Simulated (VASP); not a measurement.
# W (Im-3m) in VASP: a series of runs

Runs on W. Level: PBEsol. Tasks: single point, relaxation of cell and atoms.

Program: VASP 6.6.1. These are calculated values, not measurements. Logs are shortened: lines on timing, memory, paths and dates and some standing lists are left out, and cuts for length are marked.

## 1. The cell of the first run

Symmetry: Im-3m, No. 229, cubic system. The conventional cell has a = 3.154 Å, b = 3.154 Å, c = 3.154 Å, α = 90.00°, β = 90.00°, γ = 90.00°. W (site symmetry m-3m) has 14 W at 2.73 to 3.15 Å within 3.6 Å.

## 2. Single point, PBEsol

Contents of INCAR:

```
PREC = Accurate ; ENCUT = 500
EDIFF = 1E-6 ; ISMEAR = 0
SIGMA = 0.1 ; LREAL = False
LASPH = True ; NELM = 120
ALGO = Normal ; ISIF = 2
LWAVE = False ; LCHARG = False
GGA = PS ; NBANDS = 13
GGA_COMPAT = False
```

Contents of KPOINTS:

```
regular mesh
0
Gamma
  18 18 18
```

Contents of POSCAR:

```
W
1.0
   -1.5771737537      1.5771737537      1.5771737537
    1.5771737537     -1.5771737537      1.5771737537
    1.5771737537      1.5771737537     -1.5771737537
W
1
Direct
    0.0000000000      0.0000000000      0.0000000000
```

Potentials or basis: VASP PAW PBE potentials, release 64 (W_sv).

The run is started by

```console
> cat potpaw_PBE.64/W_sv/POTCAR > POTCAR
> mpirun -np 1 vasp_std > vasp.out
```

OUTCAR:

```text
PREC = Accurate
   ENCUT = 500
   EDIFF = 1E-6
   ISMEAR = 0
   LREAL = False
   LASPH = True
   NELM = 120
   ISIF = 2
   GGA = PS

 ion  position               nearest neighbor table
   1  0.000  0.000  0.000-

  LATTYP: Found a body centered cubic cell.
 ALAT       =     3.1543475074

  Lattice vectors:

 A1 = (  -1.5771737537,   1.5771737537,   1.5771737537)
 A2 = (   1.5771737537,  -1.5771737537,   1.5771737537)
 A3 = (   1.5771737537,   1.5771737537,  -1.5771737537)

Analysis of symmetry for initial positions (statically):
=====================================================================
 Subroutine PRICEL returns:
 Original cell was already a primitive cell.

 Routine SETGRP: Setting up the symmetry group for a
 body centered cubic supercell.

 Subroutine GETGRP returns: Found 48 space group operations
 (whereof 48 operations were pure point group operations)
 out of a pool of 48 trial point group operations.

The static configuration has the point symmetry O_h .

Analysis of symmetry for dynamics (positions and initial velocities):
=====================================================================
 Subroutine PRICEL returns:
 Original cell was already a primitive cell.

 Routine SETGRP: Setting up the symmetry group for a
 body centered cubic supercell.

 Subroutine GETGRP returns: Found 48 space group operations
 (whereof 48 operations were pure point group operations)
 out of a pool of 48 trial point group operations.

The dynamic configuration has the point symmetry O_h .

 Subroutine INISYM returns: Found 48 space group operations
 (whereof 48 operations are pure point group operations),
 and found     1 'primitive' translations

----------------------------------------------------------------------------------------

                                     Primitive cell

  volume of cell :      15.6927

  direct lattice vectors                    reciprocal lattice vectors
    -1.577173754  1.577173754  1.577173754     0.000000000  0.317022775  0.317022775
     1.577173754 -1.577173754  1.577173754     0.317022775  0.000000000  0.317022775
     1.577173754  1.577173754 -1.577173754     0.317022775  0.317022775  0.000000000

  length of vectors
     2.731745074  2.731745074  2.731745074     0.448337908  0.448337908  0.448337908

  position of ions in fractional coordinates (direct lattice)
     0.000000000  0.000000000  0.000000000

  ion indices of the primitive-cell ions
   primitive index   ion index
                 1           1

----------------------------------------------------------------------------------------

 KPOINTS: regular mesh

Automatic generation of k-mesh.
 Grid dimensions read from file:
 generate k-points for:   18   18   18

 Generating k-lattice:

  Cartesian coordinates                     Fractional coordinates (reciprocal lattice)
     0.000000000  0.017612376  0.017612376     0.055555556  0.000000000  0.000000000
     0.017612376  0.000000000  0.017612376     0.000000000  0.055555556  0.000000000
     0.017612376  0.017612376  0.000000000     0.000000000  0.000000000  0.055555556

  Length of vectors
     0.024907662  0.024907662  0.024907662

  Shift w.r.t. Gamma in fractional coordinates (k-lattice)
     0.000000000  0.000000000  0.000000000

 Subroutine IBZKPT returns following result:
 ===========================================

 Found    195 irreducible k-points:

 Following reciprocal coordinates:
            Coordinates               Weight
  0.000000  0.000000  0.000000      1.000000
  0.055556  0.000000  0.000000     12.000000
  0.111111  0.000000  0.000000     12.000000
  0.166667  0.000000  0.000000     12.000000
  0.222222  0.000000  0.000000     12.000000
  0.277778  0.000000  0.000000     12.000000
[... 16 lines left out ...]
  0.333333  0.111111 -0.000000     48.000000
  0.388889  0.111111  0.000000     48.000000
 [... further k-points ...]
   k-points           NKPTS =    195   k-points in BZ     NKDIM =    195   number of bands    NBANDS=     13
   number of dos      NEDOS =    301   number of ions     NIONS =      1
   total plane-waves  NPLWV =   8000
   dimension x,y,z NGX =    20 NGY =   20 NGZ =   20
   dimension x,y,z NGXF=    40 NGYF=   40 NGZF=   40
   ions per type =               1
   NGX,Y,Z   is equivalent  to a cutoff of  12.17, 12.17, 12.17 a.u.
   NGXF,Y,Z  is equivalent  to a cutoff of  24.34, 24.34, 24.34 a.u.
 SYSTEM =  unknown system
   PREC   = accura    normal or accurate (medium, high low for compatibility)
   ISTART =      0    job   : 0-new  1-cont  2-samecut
   ICHARG =      2    charge: 1-file 2-atom 10-const
   ISPIN  =      1    spin polarized calculation?
   LNONCOLLINEAR =      F non collinear calculations
   LSORBIT =      F    spin-orbit coupling
   LASPH  =      T    aspherical Exc in radial PAW
   ENCUT  =  500.0 eV  36.75 Ry    6.06 a.u.   4.98  4.98  4.98*2*pi/ulx,y,z
   NELM   =    120;   NELMIN=  2; NELMDL= -5     # of ELM steps
   EDIFF  = 0.1E-05   stopping-criterion for ELM
   LREAL  =      F    real-space projection
   EDIFFG = 0.1E-04   stopping-criterion for IOM
   NSW    =      0    number of steps for IOM
   IBRION =     -1    ionic relax: 0-MD 1-quasi-New 2-CG
   NFREE  =      0    steps in history (QN), initial steepest desc. (CG)
   ISIF   =      2    stress and relaxation
   ISYM   =      2    0-nonsym 1-usesym 2-fastsym
   POTIM  = 0.5000    time-step for ionic-motion
   TEBEG  =    0.0;   TEEND  =   0.0 temperature during run
   PSTRESS=    0.0 pullay stress
   NELECT =      14.0000    total number of electrons
   NUPDOWN=      -1.0000    fix difference up-down
   EMIN   =  10.00;   EMAX   =-10.00  energy-range for DOS
   EFERMI =   0.00;   METHOD = LEGACY
   ISMEAR =     0;   SIGMA  =   0.10  broadening in eV -4-tet -1-fermi 0-gaus
   EFERMI_NEDOS =   21; number of points for ismear=-14 and -15
   IALGO  =     38    algorithm
   IMIX   =      4    mixing-type and parameters
     AMIX     =   0.40;   BMIX     =  1.00
     AMIX_MAG =   1.60;   BMIX_MAG =  1.00
  volume/ion in A,a.u.               =      15.69       105.90
  Fermi-wavevector in a.u.,A,eV,Ry     =   1.575982  2.978174 33.793060  2.483720
  Thomas-Fermi vector in A             =   2.676884
   LORBIT       =      0    0 simple, 1 ext, 2 COOP (PROOUT), +10 PAW based schemes
   GGA     = PS    functional components
   LHFCALC =     F    Hartree Fock is set to
   AEXX    =    0.0000 exact exchange contribution
   IVDW    =     0    specifies the selected vdW correction
   LEPSILON=     F    determine dielectric tensor
   LRPA    =     F    only Hartree local field effects (RPA)
 non-spin polarized calculation
 Gauss-broadening in eV      SIGMA  =   0.10
  energy-cutoff  :      500.00
  volume of cell :       15.69
 maximum number of plane-waves:       418
   NGX =  9   NGY =  9   NGZ =  9

 number of electron      14.0000005 magnetization

 Free energy of the ion-electron system (eV)
  ---------------------------------------------------
  ext. energy  EPLUGINS =         0.00000000
  ---------------------------------------------------
  free energy    TOTEN  =       -13.80148391 eV

  energy without entropy =      -13.79805047  energy(sigma->0) =      -13.79976719

 E-fermi :  11.4130     XC(G=0): -13.8180

 val. band max:       11.4044779100   @ k =  -0.1667   0.1667   0.0556
 cond. band min:      11.4138182410   @ k =  -0.2778   0.3333   0.2222
 fundamental gap:      0.0093403310
 Fermi energy:        11.4129530205

 k-point     1 :       0.0000    0.0000    0.0000
  band No.  band energies     occupation
      1     -62.7098      2.00000
      2     -26.2526      2.00000
      3     -26.2526      2.00000
      4     -26.2526      2.00000
      5       1.7118      2.00000
      6      10.1703      2.00000
      7      10.1703      2.00000
      8      10.1703      2.00000
      9      13.6815      0.00000
     10      13.6815      0.00000
     11      25.9853      0.00000
     12      25.9853      0.00000
     13      25.9853      0.00000

 k-point     2 :       0.0556    0.0000    0.0000
  band No.  band energies     occupation
      1     -62.7056      2.00000
      2     -26.2964      2.00000
      3     -26.2662      2.00000
      4     -26.2528      2.00000
      5       1.8640      2.00000
      6      10.0771      2.00000
      7      10.1498      2.00000
      8      10.3170      2.00000
      9      13.5303      0.00000
     10      13.6822      0.00000
     11      26.1169      0.00000
     12      26.2435      0.00000
     13      26.3650      0.00000

 k-point     3 :       0.1111    0.0000    0.0000
  band No.  band energies     occupation
      1     -62.6935      2.00000
      2     -26.4212      2.00000
      3     -26.3052      2.00000
      4     -26.2535      2.00000
      5       2.3032      2.00000
      6       9.8197      2.00000
      7      10.0600      2.00000
      8      10.7523      2.00000
      9      13.2079      0.00000
     10      13.6918      0.00000
     11      26.4489      0.00000
     12      26.9943      0.00000
     13      27.3367      0.00000

 k-point     4 :       0.1667    0.0000    0.0000
  band No.  band energies     occupation
      1     -62.6748      2.00000
      2     -26.6086      2.00000
      3     -26.3644      2.00000
      4     -26.2545      2.00000
      5       2.9734      2.00000
      6       9.4531      2.00000
      7       9.8575      2.00000
      8      11.4616      0.49120
      9      12.9744      0.00000
     10      13.7288      0.00000
     11      26.7481      0.00000
     12      28.1776      0.00000
     13      28.3913      0.00000

 k-point     5 :       0.2222    0.0000    0.0000
  band No.  band energies     occupation
      1     -62.6519      2.00000
      2     -26.8325      2.00000
      3     -26.4362      2.00000
      4     -26.2559      2.00000
      5       3.7654      2.00000
      6       9.0410      2.00000
      7       9.6101      2.00000
      8      12.4188      0.00000
      9      12.9759      0.00000
     10      13.8124      0.00000
     11      26.5877      0.00000
     12      28.5595      0.00000
     13      29.7195      0.00000
[... 257 lines left out ...]
 k-point    22 :       0.2778    0.1111    0.0000
  band No.  band energies     occupation
      1     -62.5981      2.00000
      2     -27.2738      2.00000
      3     -26.6088      2.00000
      4     -26.3156      2.00000
      5       5.3728      2.00000
      6       8.3326      2.00000
      7       9.4252      2.00000
      8      13.0867      0.00000
      9      14.4286      0.00000
     10      15.5702      0.00000
     11      24.7483      0.00000
     12      26.2501      0.00000
     13      30.7406      0.00000

 k-point    23 :       0.3333    0.1111   -0.0000
  band No.  band energies     occupation
      1     -62.5804      2.00000
      2     -27.4164      2.00000
      3     -26.6780      2.00000
      4     -26.3182      2.00000
      5       5.5248      2.00000
      6       8.0990      2.00000
      7      10.1068      2.00000
      8      13.3782      0.00000
      9      14.5759      0.00000
     10      16.8919      0.00000
     11      23.5602      0.00000
     12      24.8773      0.00000
     13      29.4233      0.00000

 k-point    24 :       0.3889    0.1111    0.0000
  band No.  band energies     occupation
      1     -62.5688      2.00000
      2     -27.5079      2.00000
      3     -26.7232      2.00000
      4     -26.3198      2.00000
      5       5.5135      2.00000
      6       7.9557      2.00000
      7      10.8526      2.00000
      8      13.4624      0.00000
      9      14.8140      0.00000
     10      17.9569      0.00000
     11      22.4755      0.00000
     12      24.0564      0.00000
     13      28.3955      0.00000

 [... further k-points ...]

------------------------ aborting loop because EDIFF is reached ----------------------------------------

  FORCE on cell =-STRESS in cart. coord.  units (eV):
  Direction    XX          YY          ZZ          XY          YZ          ZX
  --------------------------------------------------------------------------------------
  -------------------------------------------------------------------------------------
  Total        0.0624711      0.0624711      0.0624711      0.0000000      0.0000000     -0.0000000
  in kB        6.3780961      6.3780961      6.3780961      0.0000000      0.0000000     -0.0000000
  external PRESSURE =       6.3780961 kB  Pullay stress =       0.0000000 kB

 VOLUME and BASIS-vectors are now :
 -----------------------------------------------------------------------------
  energy-cutoff  :      500.00
  volume of cell :       15.69
      direct lattice vectors                 reciprocal lattice vectors
    -1.577173754  1.577173754  1.577173754     0.000000000  0.317022775  0.317022775
     1.577173754 -1.577173754  1.577173754     0.317022775  0.000000000  0.317022775
     1.577173754  1.577173754 -1.577173754     0.317022775  0.317022775  0.000000000

 POSITION                                       TOTAL-FORCE (eV/Angst)
 -----------------------------------------------------------------------------------
      0.00000      0.00000      0.00000         0.000000      0.000000      0.000000
 -----------------------------------------------------------------------------------
    total drift:                                0.000000     -0.000000      0.000000

  FREE ENERGIE OF THE ION-ELECTRON SYSTEM (eV)
  ---------------------------------------------------
  free  energy   TOTEN  =       -13.8014839050 eV

  energy  without entropy=      -13.7980504725  energy(sigma->0) =      -13.79976719
```

It took 33 s on 1 thread of Intel Xeon 8481C, shared host; peak memory 0.15 GiB.

Results:

```yaml
Free_energy: -13.8015 eV
Pressure: 0.6 GPa
Band_gap_on_the_k_mesh: zero (bands 7 and 8 overlap by 6.50 eV)
```

Levels at points of the mesh, in eV from the Fermi level:
```csv
k point,band 5,band 6,band 7,band 8,band 9,band 10
"(0.00, 0.00, 0.00)",-9.70,-1.24,-1.24,-1.24,2.27,2.27
"(0.50, 0.00, 0.00)",-6.35,-3.61,0.74,2.17,3.16,6.27
"(0.50, 0.50, 0.50)",-5.93,-5.93,5.26,5.26,5.26,8.34
```

Caveat: the PAW data sets were made with another functional, which shifts forces and pressure a little; spin-orbit coupling is left out, which moves the levels of the heavy elements.

## 3. Relaxation of cell and atoms, PBEsol

Contents of INCAR:

```
SYSTEM = W
PREC = Accurate ; ENCUT = 500
EDIFF = 1E-7 ; ISMEAR = -1
SIGMA = 0.15 ; LREAL = .FALSE.
LASPH = .TRUE. ; NELM = 120
ALGO = Normal ; ISIF = 3
LWAVE = .FALSE. ; LCHARG = .FALSE.
GGA = PS ; IBRION = 2
NSW = 80 ; EDIFFG = -0.001
GGA_COMPAT = .FALSE. ; NELMIN = 4
```

Contents of KPOINTS:

```
regular mesh
0
G
  18 18 18
  0 0 0
```

POSCAR is that of step 2.

Potentials or basis: VASP PAW PBE potentials, release 64 (W_sv).

The run is started by

```console
> cat potpaw_PBE.64/W_sv/POTCAR > POTCAR
> mpirun -np 1 vasp_std > vasp.out
```

Wall time 60 s (1 thread of Intel Xeon 8481C, shared host); peak memory 0.15 GiB.

The run converged. Its results:

- Free energy: -13.8203 eV
- Relaxed volume: 15.73 Å³/atom
- Relaxed cell: a = 2.734 Å, b = 2.734 Å, c = 2.734 Å, α = 109.47°, β = 109.47°, γ = 109.47°
- Space group after relaxing (to 0.1 Å): Im-3m (No. 229)
- Energy gained by relaxing: 0.1 meV/atom
- Ionic steps: 3
- Pressure after relaxing: 0.0 GPa
- Band gap on the k mesh: zero (bands 7 and 8 overlap by 6.48 eV)

Final structure:
```
W
1.0
    -1.57830    1.57830    1.57830
     1.57830   -1.57830    1.57830
     1.57830    1.57830   -1.57830
W
1
Direct
  0.00000 0.00000 0.00000
```

Levels at points of the mesh, in eV from the Fermi level:
| k point | band 4 | band 5 | band 6 | band 7 | band 8 | band 9 | band 10 | band 11 |
| --- | --- | --- | --- | --- | --- | --- | --- | --- |
| (0.00, 0.00, 0.00) | -37.67 | -9.68 | -1.23 | -1.23 | -1.23 | 2.27 | 2.27 | 14.57 |
| (0.50, 0.00, 0.00) | -37.67 | -6.33 | -3.60 | 0.74 | 2.17 | 3.16 | 6.25 | 11.21 |
| (0.50, 0.50, 0.50) | -38.59 | -5.90 | -5.90 | 5.25 | 5.25 | 5.25 | 8.33 | 8.33 |

Caveat: the PAW data sets were made with another functional, which shifts forces and pressure a little; spin-orbit coupling is left out, which moves the levels of the heavy elements.

(Continued in part 2 of 2.)
